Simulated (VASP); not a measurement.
# PbO2 in VASP: single point with HSE06

Aim: the single point of PbO2 with HSE06.

Program: VASP 6.6.1. These are calculated values, not measurements. Logs are shortened: lines on timing, memory, paths and dates and some standing lists are left out, and cuts for length are marked.

## (1) The cell of the first run

The cell holds a slab with vacuum, 3 atoms: a = 3.268 Å, b = 3.268 Å, c = 28.789 Å, α = 90.00°, β = 90.00°, γ = 120.00°.

## (2) Single point, HSE06 (strain -3.0%)

The input, POSCAR:

```
PbO2
1.0
    3.2679371110      0.0000000000      0.0000000000
   -1.6339685555      2.8301165561      0.0000000000
    0.0000000000      0.0000000000     28.7887581544
Pb O
1 2
Direct
    0.0000000000      0.0000000000      0.3126220295
    0.3333333333      0.6666666667      0.3504996132
    0.6666666667      0.3333333333      0.2747444457
```

The input, INCAR.step1:

```
PREC = Accurate
ENCUT = 520
EDIFF = 1E-5
ISMEAR = 0
SIGMA = 0.01
LREAL = False
LASPH = True
NELM = 120
ALGO = Normal
ISIF = 2
LWAVE = True
LCHARG = False
LDIPOL = True
IDIPOL = 3
DIPOL = 0.5 0.5 0.313
NBANDS = 20
GGA = PE
GGA_COMPAT = False
NELMDL = -8
```

The input, INCAR.step2:

```
PREC = Accurate
ENCUT = 520
EDIFF = 1E-6
ISMEAR = 0
SIGMA = 0.01
LREAL = False
LASPH = True
NELM = 120
ALGO = Normal
ISIF = 2
LWAVE = False
LCHARG = False
LDIPOL = True
IDIPOL = 3
DIPOL = 0.5 0.5 0.313
GGA = PE
LHFCALC = True
HFSCREEN = 0.2079
PRECFOCK = Normal
NBANDS = 20
ISTART = 1
GGA_COMPAT = False
```

The input, KPOINTS:

```
regular mesh
0
Gamma
  6 6 1
```

Potentials or basis: VASP PAW PBE potentials, release 64 (Pb_d, O).

Started as:

```bash
$ cat potpaw_PBE.64/Pb_d/POTCAR potpaw_PBE.64/O/POTCAR > POTCAR
$ cp INCAR.step1 INCAR
$ mpirun -np 1 vasp_std > vasp.out
$ cp INCAR.step2 INCAR
$ mpirun -np 1 vasp_std > vasp.out
```

OUTCAR:

```text
PREC = Accurate
   ENCUT = 520
   EDIFF = 1E-6
   ISMEAR = 0
   LREAL = False
   LASPH = True
   NELM = 120
   ISIF = 2
   GGA = PE
   LHFCALC = True
   HFSCREEN = 0.2079
   PRECFOCK = Normal
   ISTART = 1

 ion  position               nearest neighbor table
   1  0.000  0.000  0.313-   2 2.18   2 2.18   2 2.18   3 2.18   3 2.18   3 2.18
   2  0.333  0.667  0.350-   1 2.18   1 2.18   1 2.18
   3  0.667  0.333  0.275-   1 2.18   1 2.18   1 2.18

  LATTYP: Found a hexagonal cell.
 ALAT       =     3.2679371110
 C/A-ratio  =     8.8094590491

  Lattice vectors:

 A1 = (   3.2679371110,   0.0000000000,   0.0000000000)
 A2 = (  -1.6339685555,   2.8301165561,   0.0000000000)
 A3 = (   0.0000000000,   0.0000000000,  28.7887581544)

Analysis of symmetry for initial positions (statically):
=====================================================================
 Subroutine PRICEL returns:
 Original cell was already a primitive cell.

 Routine SETGRP: Setting up the symmetry group for a
 hexagonal supercell.

 Subroutine GETGRP returns: Found 12 space group operations
 (whereof  6 operations were pure point group operations)
 out of a pool of 24 trial point group operations.

The static configuration has the point symmetry C_3v.
 The point group associated with its full space group is D_3d.

Analysis of symmetry for dynamics (positions and initial velocities):
=====================================================================
 Subroutine PRICEL returns:
 Original cell was already a primitive cell.

 Routine SETGRP: Setting up the symmetry group for a
 hexagonal supercell.

 Subroutine GETGRP returns: Found 12 space group operations
 (whereof  6 operations were pure point group operations)
 out of a pool of 24 trial point group operations.

The dynamic configuration has the point symmetry C_3v.
 The point group associated with its full space group is D_3d.

 Subroutine INISYM returns: Found 12 space group operations
 (whereof  6 operations are pure point group operations),
 and found     1 'primitive' translations

----------------------------------------------------------------------------------------

                                     Primitive cell

  volume of cell :     266.2569

  direct lattice vectors                    reciprocal lattice vectors
     3.267937111  0.000000000  0.000000000     0.306003441  0.176671169  0.000000000
    -1.633968556  2.830116556  0.000000000     0.000000000  0.353342338  0.000000000
     0.000000000  0.000000000 28.788758154     0.000000000  0.000000000  0.034735781

  length of vectors
     3.267937111  3.267937111 28.788758154     0.353342338  0.353342338  0.034735781

  position of ions in fractional coordinates (direct lattice)
     0.000000000  0.000000000  0.312622029
     0.333333333  0.666666667  0.350499613
     0.666666667  0.333333333  0.274744446

  ion indices of the primitive-cell ions
   primitive index   ion index
                 1           1
                 2           2
                 3           3

----------------------------------------------------------------------------------------

 KPOINTS: regular mesh

Automatic generation of k-mesh.
 Grid dimensions read from file:
 generate k-points for:    6    6    1

 Generating k-lattice:

  Cartesian coordinates                     Fractional coordinates (reciprocal lattice)
     0.051000573  0.029445195  0.000000000     0.166666667 -0.000000000  0.000000000
     0.000000000  0.058890390  0.000000000     0.000000000  0.166666667  0.000000000
     0.000000000  0.000000000  0.034735781     0.000000000  0.000000000  1.000000000

  Length of vectors
     0.058890390  0.058890390  0.034735781

  Shift w.r.t. Gamma in fractional coordinates (k-lattice)
     0.000000000  0.000000000  0.000000000

 Subroutine IBZKPT returns following result:
 ===========================================

 Found      7 irreducible k-points:

 Following reciprocal coordinates:
            Coordinates               Weight
  0.000000  0.000000  0.000000      1.000000
  0.166667  0.000000  0.000000      6.000000
  0.333333 -0.000000  0.000000      6.000000
  0.500000  0.000000  0.000000      3.000000
  0.166667  0.166667  0.000000      6.000000
  0.333333  0.166667  0.000000     12.000000
  0.333333  0.333333  0.000000      2.000000
   k-points           NKPTS =      7   k-points in BZ     NKDIM =     36   number of bands    NBANDS=     20
   number of dos      NEDOS =    301   number of ions     NIONS =      3
   total plane-waves  NPLWV = 124416
   dimension x,y,z NGX =    24 NGY =   24 NGZ =  216
   dimension x,y,z NGXF=    48 NGYF=   48 NGZF=  432
   ions per type =               1   2
   NGX,Y,Z   is equivalent  to a cutoff of  12.21, 12.21, 12.47 a.u.
   NGXF,Y,Z  is equivalent  to a cutoff of  24.42, 24.42, 24.95 a.u.
 SYSTEM =  unknown system
   PREC   = accura    normal or accurate (medium, high low for compatibility)
   ISTART =      1    job   : 0-new  1-cont  2-samecut
   ICHARG =      0    charge: 1-file 2-atom 10-const
   ISPIN  =      1    spin polarized calculation?
   LNONCOLLINEAR =      F non collinear calculations
   LSORBIT =      F    spin-orbit coupling
   LASPH  =      T    aspherical Exc in radial PAW
   ENCUT  =  520.0 eV  38.22 Ry    6.18 a.u.   6.08  6.08 53.53*2*pi/ulx,y,z
   NELM   =    120;   NELMIN=  2; NELMDL=  0     # of ELM steps
   EDIFF  = 0.1E-05   stopping-criterion for ELM
   LREAL  =      F    real-space projection
   EDIFFG = 0.1E-04   stopping-criterion for IOM
   NSW    =      0    number of steps for IOM
   IBRION =     -1    ionic relax: 0-MD 1-quasi-New 2-CG
   NFREE  =      0    steps in history (QN), initial steepest desc. (CG)
   ISIF   =      2    stress and relaxation
   ISYM   =      3    0-nonsym 1-usesym 2-fastsym
   POTIM  = 0.5000    time-step for ionic-motion
   TEBEG  =    0.0;   TEEND  =   0.0 temperature during run
   PSTRESS=    0.0 pullay stress
   NELECT =      26.0000    total number of electrons
   NUPDOWN=      -1.0000    fix difference up-down
   EMIN   =  10.00;   EMAX   =-10.00  energy-range for DOS
   EFERMI =   0.00;   METHOD = LEGACY
   ISMEAR =     0;   SIGMA  =   0.01  broadening in eV -4-tet -1-fermi 0-gaus
   EFERMI_NEDOS =   21; number of points for ismear=-14 and -15
   IALGO  =     38    algorithm
   IMIX   =      1    mixing-type and parameters
     AMIX     =   0.40;   BMIX     =  1.00
     AMIX_MAG =   1.60;   BMIX_MAG =  1.00
  volume/ion in A,a.u.               =      88.75       598.93
  Fermi-wavevector in a.u.,A,eV,Ry     =   0.753874  1.424616  7.732552  0.568327
  Thomas-Fermi vector in A             =   1.851413
   LORBIT       =      0    0 simple, 1 ext, 2 COOP (PROOUT), +10 PAW based schemes
   GGA     = PE    functional components
   LHFCALC =     T    Hartree Fock is set to
   PRECFOCK=normal    Normal, Fast or Accurate (Low or Medium for compatibility)
   ENCUT4O =  -1.0   cutoff for four orbital integrals eV
   NKREDX  =     1    reduce k-point grid by
   NKREDY  =     1    reduce k-point grid by
   NKREDZ  =     1    reduce k-point grid by
   AEXX    =    0.2500 exact exchange contribution
   HFSCREEN=    0.2079 screening length (either q_TF or 0.3 A-1)
   HFSCREENC=   0.2079 screening length for correlation (either q_TF or 0.3 A-1)
   ENCUTFOCK=  -1.0 apply spherical cutoff to Coloumb kernel
   IVDW    =     0    specifies the selected vdW correction
   LEPSILON=     F    determine dielectric tensor
   LRPA    =     F    only Hartree local field effects (RPA)
 non-spin polarized calculation
 Gauss-broadening in eV      SIGMA  =   0.01
  energy-cutoff  :      520.00
  volume of cell :      266.26
 maximum number of plane-waves:      7254
  NGX = 20; NGY = 20; NGZ =168

 dipolmoment           0.000000      0.000000     -0.000000 electrons x Angstroem

 number of electron      26.0000015 magnetization

 dipolmoment           0.000000      0.000000      0.000000 electrons x Angstroem

 Free energy of the ion-electron system (eV)
  ---------------------------------------------------
  ext. energy  EPLUGINS =         0.00000000
  ---------------------------------------------------
  free energy    TOTEN  =       -19.93363337 eV

  energy without entropy =      -19.93363337  energy(sigma->0) =      -19.93363337

 E-fermi :  -7.4498     XC(G=0):  -1.6293

 val. band max:       -7.5144301627   @ k =   0.5000   0.0000   0.0000
 cond. band min:      -4.5961438329   @ k =   0.0000   0.0000   0.0000
 fundamental gap:      2.9182863298
 Fermi energy:        -7.4498480447

 k-point     1 :       0.0000    0.0000    0.0000
  band No.  band energies     occupation
      1     -27.3053      2.00000
      2     -25.2901      2.00000
      3     -23.8780      2.00000
      4     -23.8780      2.00000
      5     -23.4809      2.00000
      6     -23.3535      2.00000
[... 12 lines left out ...]
     19       2.4684      0.00000
     20       2.9102      0.00000

 k-point     2 :       0.1667    0.0000    0.0000
  band No.  band energies     occupation
      1     -27.0106      2.00000
      2     -25.9251      2.00000
      3     -23.7638      2.00000
      4     -23.5581      2.00000
      5     -23.4311      2.00000
      6     -23.3614      2.00000
[... 12 lines left out ...]
     19       2.9984      0.00000
     20       3.3032      0.00000

 k-point     3 :       0.3333   -0.0000    0.0000
  band No.  band energies     occupation
      1     -26.8579      2.00000
      2     -26.0516      2.00000
      3     -23.6580      2.00000
      4     -23.6262      2.00000
      5     -23.3162      2.00000
      6     -23.2694      2.00000
[... 12 lines left out ...]
     19       4.2269      0.00000
     20       4.5852      0.00000

 k-point     4 :       0.5000    0.0000    0.0000
  band No.  band energies     occupation
      1     -27.0710      2.00000
      2     -25.6506      2.00000
      3     -23.7426      2.00000
      4     -23.6188      2.00000
      5     -23.2583      2.00000
      6     -23.1524      2.00000
[... 12 lines left out ...]
     19       6.2533      0.00000
     20       6.7813      0.00000

 k-point     5 :       0.1667    0.1667    0.0000
  band No.  band energies     occupation
      1     -26.5779      2.00000
      2     -26.4465      2.00000
      3     -23.5707      2.00000
      4     -23.5414      2.00000
      5     -23.3935      2.00000
      6     -23.2871      2.00000
[... 12 lines left out ...]
     19       3.7644      0.00000
     20       4.0619      0.00000

 k-point     6 :       0.3333    0.1667    0.0000
  band No.  band energies     occupation
      1     -26.8530      2.00000
      2     -26.1088      2.00000
      3     -23.6349      2.00000
      4     -23.4113      2.00000
      5     -23.2618      2.00000
      6     -22.9894      2.00000
[... 12 lines left out ...]
     19       5.5288      0.00000
     20       5.6928      0.00000

 k-point     7 :       0.3333    0.3333    0.0000
  band No.  band energies     occupation
      1     -26.5408      2.00000
      2     -26.5408      2.00000
      3     -23.4707      2.00000
      4     -23.4707      2.00000
      5     -23.2920      2.00000
      6     -22.0521      2.00000
[... 12 lines left out ...]
     19       6.7454      0.00000
     20       6.7454      0.00000

------------------------ aborting loop because EDIFF is reached ----------------------------------------

 vacuum level on the upper side and lower side of the slab       (xc-potential included)         0.001         0.001

  FORCE on cell =-STRESS in cart. coord.  units (eV):
  Direction    XX          YY          ZZ          XY          YZ          ZX
  --------------------------------------------------------------------------------------
  -------------------------------------------------------------------------------------
  Total        1.9101838      1.9101838     -0.8280737      0.0000000      0.0000000      0.0000000
  in kB       11.4943601     11.4943601     -4.9828596      0.0000000      0.0000000      0.0000000
  external PRESSURE =       6.0019536 kB  Pullay stress =       0.0000000 kB

 VOLUME and BASIS-vectors are now :
 -----------------------------------------------------------------------------
  energy-cutoff  :      520.00
  volume of cell :      266.26
      direct lattice vectors                 reciprocal lattice vectors
     3.267937111  0.000000000  0.000000000     0.306003441  0.176671169  0.000000000
    -1.633968556  2.830116556  0.000000000     0.000000000  0.353342338  0.000000000
     0.000000000  0.000000000 28.788758154     0.000000000  0.000000000  0.034735781

 POSITION                                       TOTAL-FORCE (eV/Angst)
 -----------------------------------------------------------------------------------
      0.00000      0.00000      9.00000         0.000000      0.000000      0.000000
     -0.00000      1.88674     10.09045         0.000000      0.000000     -0.349754
      1.63397      0.94337      7.90955        -0.000000     -0.000000      0.349754
 -----------------------------------------------------------------------------------
    total drift:                               -0.000000     -0.000000      0.000019

  FREE ENERGIE OF THE ION-ELECTRON SYSTEM (eV)
  ---------------------------------------------------
  free  energy   TOTEN  =       -19.9336333709 eV

  energy  without entropy=      -19.9336333709  energy(sigma->0) =      -19.93363337

 vacuum level on the upper side and lower side of the slab         1.928         1.928
```

Run time: 20 min. Hardware: 1 thread of Intel Xeon 6975P-C (Granite Rapids), shared host; peak memory 0.51 GiB.

What came out:

* Free energy: -19.9336 eV
* Largest force: 0.350 eV/Å
* Band gap on the k mesh: 2.92 eV (least direct gap 3.01 eV)

Forces on the atoms (eV/Å):
```
Pb   0.000  0.000  0.000
O    0.000  0.000 -0.350
O    0.000  0.000  0.350
```

Caveat: the cell differs from its parent crystal (strain -3.0%); the PAW data sets were made with another functional, which shifts forces and pressure a little; spin-orbit coupling is left out, which moves the levels of the heavy elements.
